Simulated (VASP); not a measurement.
A run of VASP 6.6.1 is set up as follows.

File INCAR:

```
PREC = Accurate
ENCUT = 520
EDIFF = 1E-6
ISMEAR = 0
SIGMA = 0.05
LREAL = F
LASPH = T
NELM = 150
ALGO = Fast
ISIF = 2
LWAVE = F
LCHARG = F
ISPIN = 2
MAGMOM = 3.5
LORBIT = 11
LMAXMIX = 4
GGA = PE
NBANDS = 16
```

Contents of KPOINTS:

```
Automatic mesh
0
Gamma
  20 20 20
```

Contents of POSCAR:

```
Mn
1.0
    0.0000000000      1.8271482587      1.8271482587
    1.8271482587      0.0000000000      1.8271482587
    1.8271482587      1.8271482587      0.0000000000
Mn
1
Direct
    0.0000000000      0.0000000000      0.0000000000
```

Potentials or basis: VASP PAW PBE potentials, release 64 (Mn_pv).

Launch:

```sh
$ cat potpaw_PBE.64/Mn_pv/POTCAR > POTCAR
$ mpirun -np 1 vasp_std > vasp.out
```

Problem. What does it give for the pressure?

Solution. -26.7 GPa.

Problem. Predict the site moments.

Solution. Mn +0.18 μB.

Caveat: the cell stands under tension.

Timing: the PBE single point behind this took 84 s of wall time on one MPI rank of Intel Xeon 6975P-C (Granite Rapids). The host was shared with other jobs.
